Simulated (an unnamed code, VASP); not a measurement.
**One calculation of HfO2, two programs**

```
Hf O
1.0
     3.60430    0.00000    0.00000
     0.00000    3.60430    0.00000
     0.00000    0.00000    5.26397
Hf O
2 4
Direct
  0.50000 0.50000 0.50000
  0.00000 0.00000 0.00000
  0.00000 0.52066 0.68058
  0.50000 0.02066 0.79407
  0.50000 0.02066 0.29407
  0.00000 0.52066 0.18058
```

Change from the starting cell: all O atoms moved -0.100 Å, as atom 3 towards its neighbour atom 2 (Hf) at 2.420 Å.

Alike in both runs: task single point; functional PBE; k mesh 6 × 6 × 4; occupations gaussian, width 0.05 eV; no spin polarisation.

```csv
,VASP,unnamed code
version,VASP 6.6.1,unnamed code
potentials or method,"VASP PAW PBE potentials, release 64 (Hf_pv, O)","scalar-relativistic, plane waves, PAW"
plane-wave cutoff (eV),520,420
valence electrons in the cell,44,76
```

VASP gave:

- gap on the k mesh at the Fermi level (eV): 4.67
- least direct gap on the mesh (eV): 4.72
- pressure (GPa): -2.0
- traceless stress, the component that is largest in VASP (GPa): 0.79
- rms of the force components (eV/Å): 0.434

Q: Which values does the unnamed code return?

A: gap on the k mesh at the Fermi level (eV): 4.69; least direct gap on the mesh (eV): 4.74; pressure (GPa): 1.1; traceless stress, the component that is largest in VASP (GPa): 0.85; rms of the force components (eV/Å): 0.444.

Atom by atom the forces differ by 0.024 eV/Å (rms over components). VASP's potentials hold 44 valence electrons a cell and the unnamed code's 76, so a difference there can come from the potentials and not from the codes.

Spin-orbit coupling is off throughout.

Time and hardware:

- unnamed code: 13 s of wall time on 1 thread of an Arm Neoverse V2, started by `dft run input.yaml --threads 1 --pin off --max-ram 2560MiB --backend cpu --events-out ev --progress --plain --runs-dir out`.

Each time is that of a single run on a host shared with other jobs, which can slow it. A run may also have computed things that aren't shown. The unnamed code was a development build.
